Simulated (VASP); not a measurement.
# K2S (Fm-3m) in VASP: a series of runs

Runs on K2S. Level: PBE. Tasks: single point, relaxation of cell and atoms.

Program: VASP 6.6.1. These are calculated values, not measurements. Logs are shortened: lines on timing, memory, paths and dates and some standing lists are left out, and cuts for length are marked.

## 1. The cell of the first run

The structure is cubic, space group Fm-3m (No. 225). The conventional cell has a = 7.878 Å, b = 7.878 Å, c = 7.878 Å, α = 90.00°, β = 90.00°, γ = 90.00°. Within 4.5 Å of K (site symmetry -43m) lie 4 S at 3.41 Å and 6 K at 3.94 Å. S (site symmetry m-3m) has 8 K at 3.41 Å within 4.5 Å.

## 2. Single point, PBE

The input, INCAR:

```
SYSTEM = K2S
PREC = Accurate
ENCUT = 500
EDIFF = 1E-6
ISMEAR = 0
SIGMA = 0.1
LREAL = .False.
LASPH = .True.
NELM = 120
ALGO = Normal
ISIF = 2
LWAVE = .False.
LCHARG = .True.
GGA = PE
LELF = .True.
LVHAR = .True.
NBANDS = 19
GGA_COMPAT = .False.
```

The input, KPOINTS:

```
regular mesh
0
Gamma
  4 4 4
  0 0 0
```

The input, POSCAR:

```
K2S
1.0
    0.0000000000      3.9390771990      3.9390771990
    3.9390771990      0.0000000000      3.9390771990
    3.9390771990      3.9390771990      0.0000000000
K S
2 1
Direct
    0.7500000000      0.7500000000      0.7500000000
    0.2500000000      0.2500000000      0.2500000000
    0.0000000000      0.0000000000      0.0000000000
```

Potentials or basis: VASP PAW PBE potentials, release 64 (K_sv, S).

Started as:

```sh
$ cat potpaw_PBE.64/K_sv/POTCAR potpaw_PBE.64/S/POTCAR > POTCAR
$ mpirun -np 1 vasp_std > vasp.out
```

OUTCAR:

```text
SYSTEM = K2S
   PREC = Accurate
   ENCUT = 500
   EDIFF = 1E-6
   ISMEAR = 0
   LREAL = .False.
   LASPH = .True.
   NELM = 120
   ISIF = 2
   GGA = PE

 ion  position               nearest neighbor table
   1  0.750  0.750  0.750-
   2  0.250  0.250  0.250-
   3  0.000  0.000  0.000-

  LATTYP: Found a face centered cubic cell.
 ALAT       =     7.8781543980

  Lattice vectors:

 A1 = (   0.0000000000,   3.9390771990,   3.9390771990)
 A2 = (   3.9390771990,   0.0000000000,   3.9390771990)
 A3 = (   3.9390771990,   3.9390771990,   0.0000000000)

Analysis of symmetry for initial positions (statically):
=====================================================================
 Subroutine PRICEL returns:
 Original cell was already a primitive cell.

 Routine SETGRP: Setting up the symmetry group for a
 face centered cubic supercell.

 Subroutine GETGRP returns: Found 48 space group operations
 (whereof 48 operations were pure point group operations)
 out of a pool of 48 trial point group operations.

The static configuration has the point symmetry O_h .

Analysis of symmetry for dynamics (positions and initial velocities):
=====================================================================
 Subroutine PRICEL returns:
 Original cell was already a primitive cell.

 Routine SETGRP: Setting up the symmetry group for a
 face centered cubic supercell.

 Subroutine GETGRP returns: Found 48 space group operations
 (whereof 48 operations were pure point group operations)
 out of a pool of 48 trial point group operations.

The dynamic configuration has the point symmetry O_h .

 Subroutine INISYM returns: Found 48 space group operations
 (whereof 48 operations are pure point group operations),
 and found     1 'primitive' translations

----------------------------------------------------------------------------------------

                                     Primitive cell

  volume of cell :     122.2400

  direct lattice vectors                    reciprocal lattice vectors
     0.000000000  3.939077199  3.939077199    -0.126933283  0.126933283  0.126933283
     3.939077199  0.000000000  3.939077199     0.126933283 -0.126933283  0.126933283
     3.939077199  3.939077199  0.000000000     0.126933283  0.126933283 -0.126933283

  length of vectors
     5.570696398  5.570696398  5.570696398     0.219854895  0.219854895  0.219854895

  position of ions in fractional coordinates (direct lattice)
     0.750000000  0.750000000  0.750000000
     0.250000000  0.250000000  0.250000000
     0.000000000  0.000000000  0.000000000

  ion indices of the primitive-cell ions
   primitive index   ion index
                 1           1
                 2           2
                 3           3

----------------------------------------------------------------------------------------

 KPOINTS: regular mesh

Automatic generation of k-mesh.
 Grid dimensions read from file:
 generate k-points for:    4    4    4

 Generating k-lattice:

  Cartesian coordinates                     Fractional coordinates (reciprocal lattice)
    -0.031733321  0.031733321  0.031733321     0.250000000  0.000000000  0.000000000
     0.031733321 -0.031733321  0.031733321     0.000000000  0.250000000  0.000000000
     0.031733321  0.031733321 -0.031733321     0.000000000  0.000000000  0.250000000

  Length of vectors
     0.054963724  0.054963724  0.054963724

  Shift w.r.t. Gamma in fractional coordinates (k-lattice)
     0.000000000  0.000000000  0.000000000

 Subroutine IBZKPT returns following result:
 ===========================================

 Found      8 irreducible k-points:

 Following reciprocal coordinates:
            Coordinates               Weight
  0.000000  0.000000  0.000000      1.000000
  0.250000  0.000000  0.000000      8.000000
  0.500000  0.000000  0.000000      4.000000
  0.250000  0.250000  0.000000      6.000000
  0.500000  0.250000  0.000000     24.000000
 -0.250000  0.250000  0.000000     12.000000
  0.500000  0.500000  0.000000      3.000000
 -0.250000  0.500000  0.250000      6.000000
   k-points           NKPTS =      8   k-points in BZ     NKDIM =      8   number of bands    NBANDS=     19
   number of dos      NEDOS =    301   number of ions     NIONS =      3
   total plane-waves  NPLWV =  74088
   dimension x,y,z NGX =    42 NGY =   42 NGZ =   42
   dimension x,y,z NGXF=    84 NGYF=   84 NGZF=   84
   ions per type =               2   1
   NGX,Y,Z   is equivalent  to a cutoff of  12.53, 12.53, 12.53 a.u.
   NGXF,Y,Z  is equivalent  to a cutoff of  25.07, 25.07, 25.07 a.u.
 SYSTEM =  K2S
   PREC   = accura    normal or accurate (medium, high low for compatibility)
   ISTART =      0    job   : 0-new  1-cont  2-samecut
   ICHARG =      2    charge: 1-file 2-atom 10-const
   ISPIN  =      1    spin polarized calculation?
   LNONCOLLINEAR =      F non collinear calculations
   LSORBIT =      F    spin-orbit coupling
   LASPH  =      T    aspherical Exc in radial PAW
   ENCUT  =  500.0 eV  36.75 Ry    6.06 a.u.  10.16 10.16 10.16*2*pi/ulx,y,z
   NELM   =    120;   NELMIN=  2; NELMDL= -5     # of ELM steps
   EDIFF  = 0.1E-05   stopping-criterion for ELM
   LREAL  =      F    real-space projection
   EDIFFG = 0.1E-04   stopping-criterion for IOM
   NSW    =      0    number of steps for IOM
   IBRION =     -1    ionic relax: 0-MD 1-quasi-New 2-CG
   NFREE  =      0    steps in history (QN), initial steepest desc. (CG)
   ISIF   =      2    stress and relaxation
   ISYM   =      2    0-nonsym 1-usesym 2-fastsym
   POTIM  = 0.5000    time-step for ionic-motion
   TEBEG  =    0.0;   TEEND  =   0.0 temperature during run
   PSTRESS=    0.0 pullay stress
   NELECT =      24.0000    total number of electrons
   NUPDOWN=      -1.0000    fix difference up-down
   EMIN   =  10.00;   EMAX   =-10.00  energy-range for DOS
   EFERMI =   0.00;   METHOD = LEGACY
   ISMEAR =     0;   SIGMA  =   0.10  broadening in eV -4-tet -1-fermi 0-gaus
   EFERMI_NEDOS =   21; number of points for ismear=-14 and -15
   IALGO  =     38    algorithm
   IMIX   =      4    mixing-type and parameters
     AMIX     =   0.40;   BMIX     =  1.00
     AMIX_MAG =   1.60;   BMIX_MAG =  1.00
  volume/ion in A,a.u.               =      40.75       274.97
  Fermi-wavevector in a.u.,A,eV,Ry     =   0.951497  1.798069 12.317987  0.905347
  Thomas-Fermi vector in A             =   2.079973
   LORBIT       =      0    0 simple, 1 ext, 2 COOP (PROOUT), +10 PAW based schemes
   GGA     = PE    functional components
   LHFCALC =     F    Hartree Fock is set to
   AEXX    =    0.0000 exact exchange contribution
   IVDW    =     0    specifies the selected vdW correction
   LEPSILON=     F    determine dielectric tensor
   LRPA    =     F    only Hartree local field effects (RPA)
 non-spin polarized calculation
 Gauss-broadening in eV      SIGMA  =   0.10
  energy-cutoff  :      500.00
  volume of cell :      122.24
 maximum number of plane-waves:      3138
 NGX is ok and might be reduce to    42
   NGX = 21   NGY = 21   NGZ = 21

 number of electron      24.0000003 magnetization

 Free energy of the ion-electron system (eV)
  ---------------------------------------------------
  ext. energy  EPLUGINS =         0.00000000
  ---------------------------------------------------
  free energy    TOTEN  =        -9.28763466 eV

  energy without entropy =       -9.28763466  energy(sigma->0) =       -9.28763466

 E-fermi :  -0.3459     XC(G=0):  -6.6855

 val. band max:       -0.8751139101   @ k =   0.5000   0.5000   0.0000
 cond. band min:       1.0527801260   @ k =   0.0000   0.0000   0.0000
 fundamental gap:      1.9278940361
 Fermi energy:        -0.3459147227

 k-point     1 :       0.0000    0.0000    0.0000
  band No.  band energies     occupation
      1     -30.5011      2.00000
      2     -30.4628      2.00000
      3     -14.0431      2.00000
      4     -14.0431      2.00000
      5     -14.0431      2.00000
      6     -13.9040      2.00000
[... 11 lines left out ...]
     18       5.9603      0.00000
     19       6.6276      0.00000

 k-point     2 :       0.2500    0.0000    0.0000
  band No.  band energies     occupation
      1     -30.4953      2.00000
      2     -30.4682      2.00000
      3     -14.0320      2.00000
      4     -14.0244      2.00000
      5     -14.0244      2.00000
      6     -13.9414      2.00000
[... 11 lines left out ...]
     18       6.2922      0.00000
     19       6.3465      0.00000

 k-point     3 :       0.5000    0.0000    0.0000
  band No.  band energies     occupation
      1     -30.4816      2.00000
      2     -30.4816      2.00000
      3     -14.0132      2.00000
      4     -13.9855      2.00000
      5     -13.9787      2.00000
      6     -13.9787      2.00000
[... 11 lines left out ...]
     18       6.2997      0.00000
     19       6.3230      0.00000

 k-point     4 :       0.2500    0.2500    0.0000
  band No.  band energies     occupation
      1     -30.4945      2.00000
      2     -30.4689      2.00000
      3     -14.0583      2.00000
      4     -14.0583      2.00000
      5     -14.0205      2.00000
      6     -13.9563      2.00000
[... 11 lines left out ...]
     18       6.0241      0.00000
     19       6.1202      0.00000

 k-point     5 :       0.5000    0.2500    0.0000
  band No.  band energies     occupation
      1     -30.4860      2.00000
      2     -30.4770      2.00000
      3     -14.0894      2.00000
      4     -14.0502      2.00000
      5     -14.0446      2.00000
      6     -13.9159      2.00000
[... 11 lines left out ...]
     18       5.8173      0.00000
     19       6.5162      0.00000

 k-point     6 :      -0.2500    0.2500    0.0000
  band No.  band energies     occupation
      1     -30.4880      2.00000
      2     -30.4752      2.00000
      3     -14.0829      2.00000
      4     -14.0092      2.00000
      5     -13.9892      2.00000
      6     -13.9721      2.00000
[... 11 lines left out ...]
     18       5.8274      0.00000
     19       6.6406      0.00000

 k-point     7 :       0.5000    0.5000    0.0000
  band No.  band energies     occupation
      1     -30.4878      2.00000
      2     -30.4751      2.00000
      3     -14.1319      2.00000
      4     -14.0733      2.00000
      5     -14.0733      2.00000
      6     -13.8846      2.00000
[... 11 lines left out ...]
     18       6.0521      0.00000
     19       6.0521      0.00000

 k-point     8 :      -0.2500    0.5000    0.2500
  band No.  band energies     occupation
      1     -30.4815      2.00000
      2     -30.4815      2.00000
      3     -14.1185      2.00000
      4     -14.0871      2.00000
      5     -13.9801      2.00000
      6     -13.9801      2.00000
[... 11 lines left out ...]
     18       5.8442      0.00000
     19       6.0052      0.00000

------------------------ aborting loop because EDIFF is reached ----------------------------------------

  FORCE on cell =-STRESS in cart. coord.  units (eV):
  Direction    XX          YY          ZZ          XY          YZ          ZX
  --------------------------------------------------------------------------------------
  -------------------------------------------------------------------------------------
  Total       -1.5853817     -1.5853817     -1.5853817      0.0000000      0.0000000     -0.0000000
  in kB      -20.7793018    -20.7793018    -20.7793018      0.0000000      0.0000000     -0.0000000
  external PRESSURE =     -20.7793018 kB  Pullay stress =       0.0000000 kB

 VOLUME and BASIS-vectors are now :
 -----------------------------------------------------------------------------
  energy-cutoff  :      500.00
  volume of cell :      122.24
      direct lattice vectors                 reciprocal lattice vectors
     0.000000000  3.939077199  3.939077199    -0.126933283  0.126933283  0.126933283
     3.939077199  0.000000000  3.939077199     0.126933283 -0.126933283  0.126933283
     3.939077199  3.939077199  0.000000000     0.126933283  0.126933283 -0.126933283

 POSITION                                       TOTAL-FORCE (eV/Angst)
 -----------------------------------------------------------------------------------
      5.90862      5.90862      5.90862         0.000000      0.000000      0.000000
      1.96954      1.96954      1.96954        -0.000000     -0.000000     -0.000000
      0.00000      0.00000      0.00000        -0.000000     -0.000000     -0.000000
 -----------------------------------------------------------------------------------
    total drift:                               -0.000000     -0.000000     -0.000000

  FREE ENERGIE OF THE ION-ELECTRON SYSTEM (eV)
  ---------------------------------------------------
  free  energy   TOTEN  =        -9.2876346558 eV

  energy  without entropy=       -9.2876346558  energy(sigma->0) =       -9.28763466
```

It took 21 s on 1 thread of Intel Xeon Platinum 8488C (Sapphire Rapids), shared host; peak memory 0.24 GiB.

Results:

```
Free energy            : -9.2876 eV
Pressure               : -2.1 GPa
Band gap on the k mesh : 1.93 eV, indirect (least direct gap 1.99 eV)
```

A k mesh can miss the band edges. As with any semilocal functional, this PBE gap is likely too small.

(Continued in part 2 of 2.)
